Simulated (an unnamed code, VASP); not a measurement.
SiSbTe3 in VASP and in the unnamed code

```
Si Sb Te
1.0
     5.32006    0.00000    0.00000
    -2.66003    4.60731    0.00000
     0.00000    0.00000    6.23192
Si Sb Te
1 1 3
Direct
  0.00000 0.00000 0.50000
  0.33333 0.66667 0.00000
  0.66667 0.33333 0.27032
  0.66667 0.33333 0.72968
  0.00000 0.00000 0.00000
```

Change from the starting cell: species swapped into the GaFe3As type (P-6m2, No. 187).

Alike in both runs: task relaxation of cell and atoms; functional PBE; k mesh 12 × 12 × 6; occupations gaussian, width 0.1 eV; no spin polarisation.

```csv
,VASP,unnamed code
version,VASP 6.6.1,unnamed code
potentials or method,"VASP PAW PBE potentials, release 64 (Si, Sb, Te)","scalar-relativistic, plane waves, PAW"
plane-wave cutoff (eV),500,420
valence electrons in the cell,27,67
```

```tsv
	VASP	unnamed code	unnamed code less VASP
gap on the k mesh at the Fermi level, each at its own relaxed structure (eV)	none	none	-
relaxed volume (Å³/atom)	37.74	37.97	+0.227
relaxed length of the cell vector where the two differ most in proportion (Å)	9.094	9.149	+0.0554
```

A gap of «none» marks a metal or a gap that the smearing closes. VASP's potentials hold 27 valence electrons a cell and the unnamed code's 67, so a difference there can come from the potentials and not from the codes.

Neither program's run includes spin-orbit coupling. Noted on VASP's run: the volume moved by over 15 %.

Cost of the runs:

|  | VASP | unnamed code |
| --- | --- | --- |
| wall time | not given | 296 s |
| run on | 8 cores (one MPI rank each) | 1 thread |
| processor | Intel Xeon 6975P-C (Granite Rapids) | AMD EPYC 9R45 (Zen 5) |
| launch command | `mpirun -np 8 vasp_std > vasp.out` | `dft run input.yaml --threads 1 --pin off --max-ram 2560MiB --backend cpu --events-out ev --progress --plain --runs-dir out` |

Each time is that of a single run on a shared host, so it is rough. The unnamed code's time covers its whole relaxation, of 22 steps. The unnamed code was a development build. These times show the scale of the cost.
